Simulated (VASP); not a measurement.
# Si2Ni (P1) in VASP: single point with PBEsol

Aim: the single point of Si2Ni with PBEsol.

Everything below comes from runs of VASP 6.6.1. Logs are shortened: lines on timing, memory, paths and dates and some standing lists are left out, and cuts for length are marked.

## Step 1: The cell of the first run

The typed cell holds 24 atoms: a = 7.715 Å, b = 7.907 Å, c = 7.337 Å, α = 68.82°, β = 61.49°, γ = 58.22°.

## Step 2: Single point, PBEsol

INCAR

```
SYSTEM = Si2Ni
  PREC = Accurate
  ENCUT = 520
  EDIFF = 1E-6
  ISMEAR = 0
  SIGMA = 0.1
  LREAL = Auto
  LASPH = .True.
  NELM = 100
  ALGO = Normal
  ISIF = 2
  LWAVE = .False.
  LCHARG = .True.
  GGA = PS
  LELF = .True.
  LVHAR = .True.
  NBANDS = 90
  LUSENCCL = .False.
```

KPOINTS

```
Automatic mesh
0
Gamma
  6 5 5
  0 0 0
```

POSCAR

```
Si2Ni
1.0
    5.6621130000     -0.0106890000      5.2411150000
    6.0581420000      5.0645770000     -0.4043030000
   -0.2698380000      4.8977800000      5.4564580000
Si Ni
16 8
Direct
    0.0636745799      0.1917132862      0.1054203490
    0.0327114835      0.2010096730      0.6762930285
    0.2414309934      0.4547448175      0.5821074633
    0.5759263021      0.1999729401      0.6605857001
    0.6985120810      0.6027270817      0.6412029231
    0.3813150214      0.3239358296      0.2221428164
    0.3889887055      0.7795207471      0.4356574227
    0.8971905939      0.8415803872      0.3490103143
    0.3881144550      0.5355073192      0.7669569979
    0.3462646789      0.8488466940      0.9504885279
    0.8859728814      0.8472203566      0.9106398921
    0.5938091165      0.4422378272      0.2913160260
    0.4331243259      0.0219412551      0.5921517353
    0.9951358237      0.9449842304      0.5378933848
    0.4459191035      0.0768004291      0.0148878324
    0.9343279464      0.5223264793      0.1494376515
    0.1587688486      0.6602796649      0.0626627995
    0.5943565671      0.9844546348      0.2537288584
    0.6128894642      0.7347783398      0.0934288092
    0.8550199093      0.2864611214      0.4469276894
    0.9329981050      0.4514783939      0.8523063602
    0.0291860538      0.4939346330      0.4221294544
    0.5594384920      0.5034122198      0.9805602437
    0.9473512553      0.0412242794      0.0182480460
```

Potentials or basis: VASP PAW PBE potentials, release 64 (Si, Ni).

Launch:

```bash
cat potpaw_PBE.64/Si/POTCAR potpaw_PBE.64/Ni/POTCAR > POTCAR
mpirun -np 1 vasp_std > vasp.out
```

OUTCAR:

```text
SYSTEM = Si2Ni
   PREC = Accurate
   ENCUT = 520
   EDIFF = 1E-6
   ISMEAR = 0
   LREAL = Auto
   LASPH = .True.
   NELM = 100
   ISIF = 2
   GGA = PS

 ion  position               nearest neighbor table
   1  0.064  0.192  0.105-  24 2.20  16 2.34  21 2.35  20 2.38  15 2.39  10 2.65  12 2.93  14 3.03

   2  0.033  0.201  0.676-  24 2.31  21 2.34  20 2.36  22 2.39  13 2.48  14 2.76   5 2.87   3 2.90

   3  0.241  0.455  0.582-  21 2.26  22 2.28   4 2.48  12 2.51   9 2.53   6 2.70   2 2.90  13 2.91
                             7 2.99
   4  0.576  0.200  0.661-  20 2.26  15 2.33   9 2.47  13 2.47   3 2.48  14 2.65  12 2.68
   5  0.699  0.603  0.641-  22 2.15  23 2.21   9 2.40  21 2.48  20 2.74   8 2.74  13 2.83  10 2.84
                             2 2.87   7 2.89
   6  0.381  0.324  0.222-  23 2.23  22 2.26  18 2.29  17 2.50  12 2.56  15 2.60   3 2.70  13 2.93
                             9 3.14
   7  0.389  0.780  0.436-  19 2.30  14 2.42  18 2.46   9 2.50  12 2.60  13 2.79   5 2.89   3 2.99
                            15 3.13
   8  0.897  0.842  0.349-  22 2.32  18 2.33  24 2.35  17 2.37  14 2.37   5 2.74  13 2.90
   9  0.388  0.536  0.767-  17 2.20  23 2.37   5 2.40   4 2.47   7 2.50   3 2.53  10 3.03   6 3.14

  10  0.346  0.849  0.950-  17 2.29  23 2.32  19 2.36  13 2.43  24 2.49  15 2.55   1 2.65   5 2.84
                             9 3.03
  11  0.886  0.847  0.911-  24 2.28  19 2.33  17 2.37  14 2.40  16 2.48  18 2.56  15 2.73
  12  0.594  0.442  0.291-  23 2.27  19 2.28  20 2.33   3 2.51   6 2.56   7 2.60  16 2.66   4 2.68
                             1 2.93  21 3.04
  13  0.433  0.022  0.592-  18 2.24  10 2.43   4 2.47   2 2.48   7 2.79   5 2.83   8 2.90   3 2.91
                             6 2.93
  14  0.995  0.945  0.538-  20 2.28   8 2.37  11 2.40   7 2.42   4 2.65   2 2.76   1 3.03
  15  0.446  0.077  0.015-  18 2.24  19 2.28   4 2.33   1 2.39  10 2.55   6 2.60  11 2.73   7 3.13

  16  0.934  0.522  0.149-  17 2.24  19 2.29   1 2.34  22 2.34  20 2.37  21 2.44  11 2.48  12 2.66

  17  0.159  0.660  0.063-   9 2.20  16 2.24  10 2.29   8 2.37  11 2.37  22 2.46  23 2.49   6 2.50
                            24 2.54
  18  0.594  0.984  0.254-  13 2.24  15 2.24   6 2.29   8 2.33   7 2.46  19 2.55  11 2.56  24 2.62

  19  0.613  0.735  0.093-  12 2.28  15 2.28  16 2.29   7 2.30  11 2.33  10 2.36  23 2.53  18 2.55
                            21 2.67
  20  0.855  0.286  0.447-   4 2.26  14 2.28  12 2.33   2 2.36  16 2.37   1 2.38  22 2.53   5 2.74

  21  0.933  0.451  0.852-   3 2.26   2 2.34   1 2.35  23 2.41  16 2.44   5 2.48  19 2.67  22 2.81
                            24 2.99  12 3.04
  22  0.029  0.494  0.422-   5 2.15   6 2.26   3 2.28   8 2.32  16 2.34   2 2.39  17 2.46  20 2.53
                            21 2.81
  23  0.559  0.503  0.981-   5 2.21   6 2.23  12 2.27  10 2.32   9 2.37  21 2.41  17 2.49  19 2.53

  24  0.947  0.041  0.018-   1 2.20  11 2.28   2 2.31   8 2.35  10 2.49  17 2.54  18 2.62  21 2.99

  Warning from LATTYP: Got some problem with cell dimensions!
  Tried to take original basis but could not verify dimensions!
  LATTYP: Found a triclinic cell.
 ALAT       =     7.7024335893
 B/A-ratio  =     1.2951275760
 C/A-ratio  =     1.0016962663
 COS(alpha) =     0.0049690816
 COS(beta)  =     0.5470677339
 COS(gamma) =     0.6268249739

  Lattice vectors:

 A1 = (  -5.9319510000,   4.9084690000,   0.2153430000)
 A2 = (   0.1261910000,   9.9730460000,  -0.1889600000)
 A3 = (  -5.6621130000,   0.0106890000,  -5.2411150000)

Analysis of symmetry for initial positions (statically):
=====================================================================
 Subroutine PRICEL returns:
 Original cell was already a primitive cell.

 Routine SETGRP: Setting up the symmetry group for a
 triclinic supercell.

 Subroutine GETGRP returns: Found  1 space group operations
 (whereof  1 operations were pure point group operations)
 out of a pool of  2 trial point group operations.

The static configuration has the point symmetry C_1 .

Analysis of symmetry for dynamics (positions and initial velocities):
=====================================================================
 Subroutine PRICEL returns:
 Original cell was already a primitive cell.

 Routine SETGRP: Setting up the symmetry group for a
 triclinic supercell.

 Subroutine GETGRP returns: Found  1 space group operations
 (whereof  1 operations were pure point group operations)
 out of a pool of  2 trial point group operations.

The dynamic configuration has the point symmetry C_1 .

 Subroutine INISYM returns: Found  1 space group operations
 (whereof  1 operations are pure point group operations),
 and found     1 'primitive' translations

----------------------------------------------------------------------------------------

                                     Primitive cell

  volume of cell :     330.7088

  direct lattice vectors                    reciprocal lattice vectors
     5.662113000 -0.010689000  5.241115000     0.089549598 -0.099625116  0.093853152
     6.058142000  5.064577000 -0.404303000     0.077797003  0.097697234 -0.083846879
    -0.269838000  4.897780000  5.456458000    -0.080250994  0.102932337  0.086907164

  length of vectors
     7.715498968  7.906610247  7.337165350     0.163562552  0.150424141  0.156806069

  position of ions in fractional coordinates (direct lattice)
     0.063674580  0.191713286  0.105420349
     0.032711484  0.201009673  0.676293028
     0.241430993  0.454744818  0.582107463
     0.575926302  0.199972940  0.660585700
     0.698512081  0.602727082  0.641202923
     0.381315021  0.323935830  0.222142816
[... 16 lines left out ...]
     0.559438492  0.503412220  0.980560244
     0.947351255  0.041224279  0.018248046

  ion indices of the primitive-cell ions
   primitive index   ion index
                 1           1
                 2           2
                 3           3
                 4           4
                 5           5
                 6           6
[... 16 lines left out ...]
                23          23
                24          24

----------------------------------------------------------------------------------------

 KPOINTS: Automatic mesh

Automatic generation of k-mesh.
 Grid dimensions read from file:
 generate k-points for:    6    5    5

 Generating k-lattice:

  Cartesian coordinates                     Fractional coordinates (reciprocal lattice)
     0.014924933 -0.016604186  0.015642192     0.166666667 -0.000000000 -0.000000000
     0.015559401  0.019539447 -0.016769376     0.000000000  0.200000000  0.000000000
    -0.016050199  0.020586467  0.017381433    -0.000000000 -0.000000000  0.200000000

  Length of vectors
     0.027260425  0.030084828  0.031361214

  Shift w.r.t. Gamma in fractional coordinates (k-lattice)
     0.000000000  0.000000000  0.000000000

 Subroutine IBZKPT returns following result:
 ===========================================

 Found     76 irreducible k-points:

 Following reciprocal coordinates:
            Coordinates               Weight
  0.000000  0.000000  0.000000      1.000000
  0.166667  0.000000  0.000000      2.000000
  0.333333  0.000000  0.000000      2.000000
  0.500000  0.000000  0.000000      1.000000
  0.000000  0.200000  0.000000      2.000000
  0.166667  0.200000  0.000000      2.000000
[... 16 lines left out ...]
  0.000000  0.200000  0.200000      2.000000
  0.166667  0.200000  0.200000      2.000000
 [... further k-points ...]
   k-points           NKPTS =     76   k-points in BZ     NKDIM =     76   number of bands    NBANDS=     90
   number of dos      NEDOS =    301   number of ions     NIONS =     24
   total plane-waves  NPLWV = 201600
   dimension x,y,z NGX =    60 NGY =   60 NGZ =   56
   dimension x,y,z NGXF=   120 NGYF=  120 NGZF=  112
   ions per type =              16   8
   NGX,Y,Z   is equivalent  to a cutoff of  12.93, 12.62, 12.69 a.u.
   NGXF,Y,Z  is equivalent  to a cutoff of  25.86, 25.23, 25.38 a.u.
 SYSTEM =  Si2Ni
   PREC   = accura    normal or accurate (medium, high low for compatibility)
   ISTART =      0    job   : 0-new  1-cont  2-samecut
   ICHARG =      2    charge: 1-file 2-atom 10-const
   ISPIN  =      1    spin polarized calculation?
   LNONCOLLINEAR =      F non collinear calculations
   LSORBIT =      F    spin-orbit coupling
   LASPH  =      T    aspherical Exc in radial PAW
   ENCUT  =  520.0 eV  38.22 Ry    6.18 a.u.  14.35 14.70 13.64*2*pi/ulx,y,z
   NELM   =    100;   NELMIN=  2; NELMDL= -5     # of ELM steps
   EDIFF  = 0.1E-05   stopping-criterion for ELM
   LREAL  =      T    real-space projection
   EDIFFG = 0.1E-04   stopping-criterion for IOM
   NSW    =      0    number of steps for IOM
   IBRION =     -1    ionic relax: 0-MD 1-quasi-New 2-CG
   NFREE  =      0    steps in history (QN), initial steepest desc. (CG)
   ISIF   =      2    stress and relaxation
   ISYM   =      2    0-nonsym 1-usesym 2-fastsym
   POTIM  = 0.5000    time-step for ionic-motion
   TEBEG  =    0.0;   TEEND  =   0.0 temperature during run
   PSTRESS=    0.0 pullay stress
   NELECT =     144.0000    total number of electrons
   NUPDOWN=      -1.0000    fix difference up-down
   EMIN   =  10.00;   EMAX   =-10.00  energy-range for DOS
   EFERMI =   0.00;   METHOD = LEGACY
   ISMEAR =     0;   SIGMA  =   0.10  broadening in eV -4-tet -1-fermi 0-gaus
   EFERMI_NEDOS =   21; number of points for ismear=-14 and -15
   IALGO  =     38    algorithm
   IMIX   =      4    mixing-type and parameters
     AMIX     =   0.40;   BMIX     =  1.00
     AMIX_MAG =   1.60;   BMIX_MAG =  1.00
  volume/ion in A,a.u.               =      13.78        92.99
  Fermi-wavevector in a.u.,A,eV,Ry     =   1.240834  2.344837 20.948475  1.539669
  Thomas-Fermi vector in A             =   2.375258
   LORBIT       =      0    0 simple, 1 ext, 2 COOP (PROOUT), +10 PAW based schemes
   GGA     = PS    functional components
   LHFCALC =     F    Hartree Fock is set to
   AEXX    =    0.0000 exact exchange contribution
   IVDW    =     0    specifies the selected vdW correction
   LEPSILON=     F    determine dielectric tensor
   LRPA    =     F    only Hartree local field effects (RPA)
 non-spin polarized calculation
 Gauss-broadening in eV      SIGMA  =   0.10
  energy-cutoff  :      520.00
  volume of cell :      330.71
 maximum number of plane-waves:      8932
 NGX is ok and might be reduce to    60

 number of electron     143.9999999 magnetization

 Free energy of the ion-electron system (eV)
  ---------------------------------------------------
  ext. energy  EPLUGINS =         0.00000000
  ---------------------------------------------------
  free energy    TOTEN  =      -145.37025327 eV

  energy without entropy =     -145.33058233  energy(sigma->0) =     -145.35041780

 E-fermi :   9.1215     XC(G=0): -11.5037

 val. band max:        9.1210225796   @ k =   0.5000   0.4000   0.2000
 cond. band min:       9.1284207320   @ k =   0.5000   0.0000   0.2000
 fundamental gap:      0.0073981524
 Fermi energy:         9.1215136748

 k-point     1 :       0.0000    0.0000    0.0000
  band No.  band energies     occupation
      1      -4.0453      2.00000
      2      -1.6058      2.00000
      3      -1.3236      2.00000
      4      -1.1556      2.00000
      5      -0.8053      2.00000
      6      -0.6878      2.00000
[... 2077 lines left out ...]
     83      11.2038      0.00000
     84      11.4965      0.00000

 [... further k-points ...]

 [bands above 84 left out]

------------------------ aborting loop because EDIFF is reached ----------------------------------------

  FORCE on cell =-STRESS in cart. coord.  units (eV):
  Direction    XX          YY          ZZ          XY          YZ          ZX
  --------------------------------------------------------------------------------------
  -------------------------------------------------------------------------------------
  Total        1.3256419      0.5423224      0.4638994      0.4068713      0.4465569     -0.0522645
  in kB        6.4223073      2.6273770      2.2474431      1.9711601      2.1634239     -0.2532047
  external PRESSURE =       3.7657091 kB  Pullay stress =       0.0000000 kB

 VOLUME and BASIS-vectors are now :
 -----------------------------------------------------------------------------
  energy-cutoff  :      520.00
  volume of cell :      330.71
      direct lattice vectors                 reciprocal lattice vectors
     5.662113000 -0.010689000  5.241115000     0.089549598 -0.099625116  0.093853152
     6.058142000  5.064577000 -0.404303000     0.077797003  0.097697234 -0.083846879
    -0.269838000  4.897780000  5.456458000    -0.080250994  0.102932337  0.086907164

 POSITION                                       TOTAL-FORCE (eV/Angst)
 -----------------------------------------------------------------------------------
      1.49351      1.48659      0.83144        -0.002033     -0.028004      0.062915
      1.22047      4.33001      3.78034         0.043211      0.022861     -0.011784
      3.96484      5.15154      4.25776         0.050938      0.003004      0.046296
      4.29417      4.24203      6.54210         0.082385      0.040074     -0.155608
      7.43344      6.18556      6.91599         0.073149      0.198810     -0.072441
      4.06156      2.72453      3.07966        -0.025053     -0.040508      0.022518
[... 16 lines left out ...]
      5.95275      7.34616      8.07894         0.034979      0.001355      0.118852
      5.60883      0.28803      5.04808        -0.004020      0.050173     -0.040365
 -----------------------------------------------------------------------------------
    total drift:                                0.006535     -0.002849      0.008533

  FREE ENERGIE OF THE ION-ELECTRON SYSTEM (eV)
  ---------------------------------------------------
  free  energy   TOTEN  =      -145.3702532653 eV

  energy  without entropy=     -145.3305823320  energy(sigma->0) =     -145.35041780
```

It took 25 min on 1 × NVIDIA H100 80GB with 1 thread of AMD EPYC 7R13 (Zen 3), shared host; peak memory 2.4 GiB.

Results:

| Item | Value |
| --- | --- |
| Free energy | -145.3703 eV |
| Pressure | 0.4 GPa |
| Largest force | 0.236 eV/Å |
| Band gap on the k mesh | zero (bands 72 and 73 overlap by 0.27 eV) |

Forces in eV/Å, atoms in the order of the input:
```
Si  -0.002 -0.028  0.063
Si   0.043  0.023 -0.012
Si   0.051  0.003  0.046
Si   0.082  0.040 -0.156
Si   0.073  0.199 -0.072
Si  -0.025 -0.041  0.023
Si   0.030  0.045  0.094
Si  -0.064  0.013 -0.041
Si   0.028 -0.164 -0.080
Si   0.026  0.001 -0.030
Si  -0.035 -0.049  0.030
Si  -0.014  0.008 -0.063
Si   0.002 -0.073  0.019
Si  -0.015 -0.060  0.001
Si  -0.166  0.159  0.052
Si   0.026  0.022 -0.098
Ni   0.010 -0.066  0.087
Ni  -0.031 -0.067 -0.010
Ni   0.004  0.000 -0.032
Ni   0.077 -0.030 -0.023
Ni  -0.037 -0.034 -0.026
Ni  -0.094  0.049  0.149
Ni   0.035  0.001  0.119
Ni  -0.004  0.050 -0.040
```

Caveat: the PAW data sets were made with another functional, which shifts forces and pressure a little. Spin polarisation is off, so any magnetic state and its effect on volume and gap are missing.
